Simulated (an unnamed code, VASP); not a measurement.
PN in VASP and in the unnamed code

Contents of INCAR:

```
PREC = Accurate
ENCUT = 600
EDIFF = 1E-6
ISMEAR = 0
SIGMA = 0.1
LREAL = False
LASPH = True
NELM = 120
ALGO = Normal
ISIF = 2
LWAVE = False
LCHARG = False
GGA = PE
IVDW = 12
NBANDS = 12
GGA_COMPAT = False
```

File KPOINTS:

```
regular mesh
0
Gamma
  6 6 4
```

Contents of POSCAR:

```
PN
1.0
    2.7245132600      0.0000000000      0.0000000000
    0.0000000000      2.7245132600      0.0000000000
    0.0000000000      0.0000000000      3.8974249300
P N
1 1
Direct
    0.0000000000      0.0000000000      0.0000000000
    0.5000000000      0.5000000000      0.5000000000
```

Input for the unnamed code:

```yaml
crystal:
  lattice:
    - [2.72451326, 0.0, 0.0]
    - [0.0, 2.72451326, 0.0]
    - [0.0, 0.0, 3.89742493]
  atoms:
    - { symbol: P, position: [0.0, 0.0, 0.0] }
    - { symbol: "N", position: [0.5, 0.5, 0.5] }
basis:
  ecutwfc: 420
kpoints:
  mp_grid: { grid: [6, 6, 4] }
hamiltonian:
  xc: pbe
  dispersion: d3bj
scf:
  occupations: { method: gaussian, width: 0.1 }
  lower_state_search: "off"
output:
  forces: true
  stress: true
  eigenvalues: true
```

Change from the starting cell: species swapped into the TiIn type (P4/mmm, No. 123).

Alike in both runs: task single point; functional PBE; dispersion D3(BJ); k mesh 6 × 6 × 4; occupations gaussian, width 0.1 eV; no spin polarisation.

```csv
,VASP,unnamed code
version,VASP 6.6.1,unnamed code
potentials or method,"VASP PAW PBE potentials, release 64 (P, N)","scalar-relativistic, plane waves, PAW"
plane-wave cutoff (eV),600,420
valence electrons in the cell,10,10
```

```tsv
	VASP	unnamed code	unnamed code less VASP
gap on the k mesh at the Fermi level (eV)	none	none	-
pressure (GPa)	-25.8	-25.6	+0.14
traceless stress, the component that is largest in VASP (GPa)	-3.80	-3.81	-0.015
```

A gap of «none» marks a metal or a gap that the smearing closes.

The k mesh is coarse, so the values compare programs but aren't converged.

Time and hardware:

- unnamed code: 1.3 s of wall time on 1 thread of an Arm Neoverse N1, started by `dft run input.yaml --threads 1 --pin off --max-ram 2560MiB --backend cpu --events-out ev --progress --plain --runs-dir out`.

Each time is that of a single run on a shared host, so it is rough. A time includes anything else that the run computed. The unnamed code was a development build. These times show the scale of the cost.
